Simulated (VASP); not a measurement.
# TiS2 in VASP: single point with PBEsol

Aim: the single point of TiS2 with PBEsol.

Everything below comes from runs of VASP 6.6.1. Logs are shortened: lines on timing, memory, paths and dates and some standing lists are left out, and cuts for length are marked.

### Step 1. The cell of the first run

The cell holds a slab with vacuum, 3 atoms: a = 3.424 Å, b = 3.424 Å, c = 25.100 Å, α = 90.00°, β = 90.00°, γ = 120.00°.

### Step 2. Single point, PBEsol

Input file INCAR:

```
SYSTEM = TiS2
PREC = Accurate
ENCUT = 400
EDIFF = 1E-6
ISMEAR = 0
SIGMA = 0.04
LREAL = .False.
LASPH = .True.
NELM = 120
ALGO = Normal
ISIF = 2
LWAVE = .False.
LCHARG = .False.
LDIPOL = .True.
IDIPOL = 3
DIPOL = 0.5 0.5 0.636
GGA = PS
NBANDS = 19
GGA_COMPAT = .False.
NELMDL = -8
```

Input file KPOINTS:

```
Automatic mesh
0
Gamma
  12 12 1
  0 0 0
```

Input file POSCAR:

```
TiS2
1.0
    3.4241585813      0.0000000000      0.0000000000
   -1.7120792906      2.9654083179      0.0000000000
    0.0000000000      0.0000000000     25.1000000000
S Ti
2 1
Direct
    0.3333333333      0.6666666667      0.5804645795
    0.0000000000      0.0000000000      0.6916685244
    0.6666666667      0.3333333333      0.6364493098
```

Potentials or basis: VASP PAW PBE potentials, release 64 (S, Ti_sv).

On the command line:

```bash
$ cat potpaw_PBE.64/S/POTCAR potpaw_PBE.64/Ti_sv/POTCAR > POTCAR
$ mpirun -np 1 vasp_std > vasp.out
```

OUTCAR:

```text
SYSTEM = TiS2
   PREC = Accurate
   ENCUT = 400
   EDIFF = 1E-6
   ISMEAR = 0
   LREAL = .False.
   LASPH = .True.
   NELM = 120
   ISIF = 2
   GGA = PS
   NELMDL = -8

 ion  position               nearest neighbor table
   1  0.333  0.667  0.580-   3 2.43   3 2.43   3 2.43
   2  0.000  0.000  0.692-   3 2.41   3 2.41   3 2.41
   3  0.667  0.333  0.636-   2 2.41   2 2.41   2 2.41   1 2.43   1 2.43   1 2.43

  LATTYP: Found a hexagonal cell.
 ALAT       =     3.4241585813
 C/A-ratio  =     7.3302679780

  Lattice vectors:

 A1 = (   3.4241585813,   0.0000000000,   0.0000000000)
 A2 = (  -1.7120792906,   2.9654083179,   0.0000000000)
 A3 = (   0.0000000000,   0.0000000000,  25.1000000000)

Analysis of symmetry for initial positions (statically):
=====================================================================
 Subroutine PRICEL returns:
 Original cell was already a primitive cell.

 Routine SETGRP: Setting up the symmetry group for a
 hexagonal supercell.

 Subroutine GETGRP returns: Found  6 space group operations
 (whereof  6 operations were pure point group operations)
 out of a pool of 24 trial point group operations.

The static configuration has the point symmetry C_3v.

Analysis of symmetry for dynamics (positions and initial velocities):
=====================================================================
 Subroutine PRICEL returns:
 Original cell was already a primitive cell.

 Routine SETGRP: Setting up the symmetry group for a
 hexagonal supercell.

 Subroutine GETGRP returns: Found  6 space group operations
 (whereof  6 operations were pure point group operations)
 out of a pool of 24 trial point group operations.

The dynamic configuration has the point symmetry C_3v.

 Subroutine INISYM returns: Found  6 space group operations
 (whereof  6 operations are pure point group operations),
 and found     1 'primitive' translations

----------------------------------------------------------------------------------------

                                     Primitive cell

  volume of cell :     254.8661

  direct lattice vectors                    reciprocal lattice vectors
     3.424158581  0.000000000  0.000000000     0.292042549  0.168610844  0.000000000
    -1.712079291  2.965408318  0.000000000     0.000000000  0.337221688  0.000000000
     0.000000000  0.000000000 25.100000000     0.000000000  0.000000000  0.039840637

  length of vectors
     3.424158581  3.424158581 25.100000000     0.337221688  0.337221688  0.039840637

  position of ions in fractional coordinates (direct lattice)
     0.333333333  0.666666667  0.580464580
     0.000000000  0.000000000  0.691668524
     0.666666667  0.333333333  0.636449310

  ion indices of the primitive-cell ions
   primitive index   ion index
                 1           1
                 2           2
                 3           3

----------------------------------------------------------------------------------------

 KPOINTS: Automatic mesh

Automatic generation of k-mesh.
 Grid dimensions read from file:
 generate k-points for:   12   12    1

 Generating k-lattice:

  Cartesian coordinates                     Fractional coordinates (reciprocal lattice)
     0.024336879  0.014050904  0.000000000     0.083333333  0.000000000  0.000000000
     0.000000000  0.028101807  0.000000000     0.000000000  0.083333333  0.000000000
     0.000000000  0.000000000  0.039840637     0.000000000  0.000000000  1.000000000

  Length of vectors
     0.028101807  0.028101807  0.039840637

  Shift w.r.t. Gamma in fractional coordinates (k-lattice)
     0.000000000  0.000000000  0.000000000

 Subroutine IBZKPT returns following result:
 ===========================================

 Found     19 irreducible k-points:

 Following reciprocal coordinates:
            Coordinates               Weight
  0.000000  0.000000  0.000000      1.000000
  0.083333  0.000000  0.000000      6.000000
  0.166667  0.000000  0.000000      6.000000
  0.250000 -0.000000  0.000000      6.000000
  0.333333  0.000000  0.000000      6.000000
  0.416667  0.000000  0.000000      6.000000
[... 11 lines left out ...]
  0.333333  0.250000  0.000000     12.000000
  0.333333  0.333333  0.000000      2.000000
   k-points           NKPTS =     19   k-points in BZ     NKDIM =     19   number of bands    NBANDS=     19
   number of dos      NEDOS =    301   number of ions     NIONS =      3
   total plane-waves  NPLWV =  96768
   dimension x,y,z NGX =    24 NGY =   24 NGZ =  168
   dimension x,y,z NGXF=    48 NGYF=   48 NGZF=  336
   ions per type =               2   1
   NGX,Y,Z   is equivalent  to a cutoff of  11.65, 11.65, 11.13 a.u.
   NGXF,Y,Z  is equivalent  to a cutoff of  23.30, 23.30, 22.25 a.u.
 SYSTEM =  TiS2
   PREC   = accura    normal or accurate (medium, high low for compatibility)
   ISTART =      0    job   : 0-new  1-cont  2-samecut
   ICHARG =      2    charge: 1-file 2-atom 10-const
   ISPIN  =      1    spin polarized calculation?
   LNONCOLLINEAR =      F non collinear calculations
   LSORBIT =      F    spin-orbit coupling
   LASPH  =      T    aspherical Exc in radial PAW
   ENCUT  =  400.0 eV  29.40 Ry    5.42 a.u.   5.58  5.58 40.93*2*pi/ulx,y,z
   NELM   =    120;   NELMIN=  2; NELMDL= -8     # of ELM steps
   EDIFF  = 0.1E-05   stopping-criterion for ELM
   LREAL  =      F    real-space projection
   EDIFFG = 0.1E-04   stopping-criterion for IOM
   NSW    =      0    number of steps for IOM
   IBRION =     -1    ionic relax: 0-MD 1-quasi-New 2-CG
   NFREE  =      0    steps in history (QN), initial steepest desc. (CG)
   ISIF   =      2    stress and relaxation
   ISYM   =      2    0-nonsym 1-usesym 2-fastsym
   POTIM  = 0.5000    time-step for ionic-motion
   TEBEG  =    0.0;   TEEND  =   0.0 temperature during run
   PSTRESS=    0.0 pullay stress
   NELECT =      24.0000    total number of electrons
   NUPDOWN=      -1.0000    fix difference up-down
   EMIN   =  10.00;   EMAX   =-10.00  energy-range for DOS
   EFERMI =   0.00;   METHOD = LEGACY
   ISMEAR =     0;   SIGMA  =   0.04  broadening in eV -4-tet -1-fermi 0-gaus
   EFERMI_NEDOS =   21; number of points for ismear=-14 and -15
   IALGO  =     38    algorithm
   IMIX   =      4    mixing-type and parameters
     AMIX     =   0.40;   BMIX     =  1.00
     AMIX_MAG =   1.60;   BMIX_MAG =  1.00
  volume/ion in A,a.u.               =      84.96       573.31
  Fermi-wavevector in a.u.,A,eV,Ry     =   0.744803  1.407473  7.547573  0.554731
  Thomas-Fermi vector in A             =   1.840240
   LORBIT       =      0    0 simple, 1 ext, 2 COOP (PROOUT), +10 PAW based schemes
   GGA     = PS    functional components
   LHFCALC =     F    Hartree Fock is set to
   AEXX    =    0.0000 exact exchange contribution
   IVDW    =     0    specifies the selected vdW correction
   LEPSILON=     F    determine dielectric tensor
   LRPA    =     F    only Hartree local field effects (RPA)
 non-spin polarized calculation
 Gauss-broadening in eV      SIGMA  =   0.04
  energy-cutoff  :      400.00
  volume of cell :      254.87
 maximum number of plane-waves:      4725
 NGX is ok and might be reduce to    24
   NGX = 11   NGY = 11   NGZ = 81

 number of electron      23.9999996 magnetization

 dipolmoment           0.000000      0.000000     -0.002947 electrons x Angstroem

 Free energy of the ion-electron system (eV)
  ---------------------------------------------------
  ext. energy  EPLUGINS =         0.00000000
  ---------------------------------------------------
  free energy    TOTEN  =       -21.04433260 eV

  energy without entropy =      -21.04400237  energy(sigma->0) =      -21.04416749

 E-fermi :  -3.2540     XC(G=0):  -2.7001

 val. band max:       -3.2878923014   @ k =   0.0000   0.0000   0.0000
 cond. band min:      -3.2129296612   @ k =   0.5000  -0.0000   0.0000
 fundamental gap:      0.0749626402
 Fermi energy:        -3.2539874196

 k-point     1 :       0.0000    0.0000    0.0000
  band No.  band energies     occupation
      1     -60.7519      2.00000
      2     -37.0980      2.00000
      3     -37.0389      2.00000
      4     -37.0389      2.00000
      5     -16.8233      2.00000
      6     -15.5329      2.00000
[... 11 lines left out ...]
     18       2.0066      0.00000
     19       2.2437      0.00000

 k-point     2 :       0.0833    0.0000    0.0000
  band No.  band energies     occupation
      1     -60.7510      2.00000
      2     -37.0963      2.00000
      3     -37.0475      2.00000
      4     -37.0408      2.00000
      5     -16.7426      2.00000
      6     -15.5092      2.00000
[... 11 lines left out ...]
     18       2.1608      0.00000
     19       2.3675      0.00000

 k-point     3 :       0.1667    0.0000    0.0000
  band No.  band energies     occupation
      1     -60.7488      2.00000
      2     -37.0917      2.00000
      3     -37.0710      2.00000
      4     -37.0462      2.00000
      5     -16.5123      2.00000
      6     -15.4436      2.00000
[... 11 lines left out ...]
     18       2.5497      0.00000
     19       2.7177      0.00000

 k-point     4 :       0.2500   -0.0000    0.0000
  band No.  band energies     occupation
      1     -60.7457      2.00000
      2     -37.1033      2.00000
      3     -37.0852      2.00000
      4     -37.0535      2.00000
      5     -16.1688      2.00000
      6     -15.3517      2.00000
[... 297 lines left out ...]
     18       4.1513      0.00000
     19       4.4273      0.00000

 k-point    18 :       0.3333    0.2500    0.0000
  band No.  band energies     occupation
      1     -60.7387      2.00000
      2     -37.1431      2.00000
      3     -37.1060      2.00000
      4     -37.0705      2.00000
      5     -15.1860      2.00000
      6     -15.1070      2.00000
[... 11 lines left out ...]
     18       4.3311      0.00000
     19       4.5871      0.00000

 k-point    19 :       0.3333    0.3333    0.0000
  band No.  band energies     occupation
      1     -60.7382      2.00000
      2     -37.1275      2.00000
      3     -37.1268      2.00000
      4     -37.0697      2.00000
      5     -15.1372      2.00000
      6     -15.0774      2.00000
[... 11 lines left out ...]
     18       4.4215      0.00000
     19       5.0368      0.00000

------------------------ aborting loop because EDIFF is reached ----------------------------------------

 vacuum level on the upper side and lower side of the slab       (xc-potential included)        -0.034         0.017

  FORCE on cell =-STRESS in cart. coord.  units (eV):
  Direction    XX          YY          ZZ          XY          YZ          ZX
  --------------------------------------------------------------------------------------
  -------------------------------------------------------------------------------------
  Total       -1.2449465     -1.2449465     -0.1984252     -0.0000000      0.0000000     -0.0000000
  in kB       -7.8261684     -7.8261684     -1.2473703     -0.0000000      0.0000000     -0.0000000
  external PRESSURE =      -5.6332357 kB  Pullay stress =       0.0000000 kB

 VOLUME and BASIS-vectors are now :
 -----------------------------------------------------------------------------
  energy-cutoff  :      400.00
  volume of cell :      254.87
      direct lattice vectors                 reciprocal lattice vectors
     3.424158581  0.000000000  0.000000000     0.292042549  0.168610844  0.000000000
    -1.712079291  2.965408318  0.000000000     0.000000000  0.337221688  0.000000000
     0.000000000  0.000000000 25.100000000     0.000000000  0.000000000  0.039840637

 POSITION                                       TOTAL-FORCE (eV/Angst)
 -----------------------------------------------------------------------------------
     -0.00000      1.97694     14.56966         0.000000     -0.000000      0.103790
      0.00000      0.00000     17.36088        -0.000000     -0.000000      0.028366
      1.71208      0.98847     15.97488        -0.000000      0.000000     -0.132156
 -----------------------------------------------------------------------------------
    total drift:                               -0.000000      0.000000     -0.000754

  FREE ENERGIE OF THE ION-ELECTRON SYSTEM (eV)
  ---------------------------------------------------
  free  energy   TOTEN  =       -21.0443326001 eV

  energy  without entropy=      -21.0440023731  energy(sigma->0) =      -21.04416749

 vacuum level on the upper side and lower side of the slab         2.476         2.529
```

It took 2.5 min on 1 thread of Intel Xeon 8481C, shared host; peak memory 0.31 GiB.

What came out:

- Free energy: -21.0443 eV
- Largest force: 0.132 eV/Å
- Band gap on the k mesh: 0.07 eV (least direct gap 0.39 eV)

Forces in eV/Å, atoms in the order of the input:
```
S    0.000  0.000  0.104
S    0.000  0.000  0.028
Ti   0.000  0.000 -0.132
```

Caveat: the PAW data sets were made with another functional, which shifts forces and pressure a little.
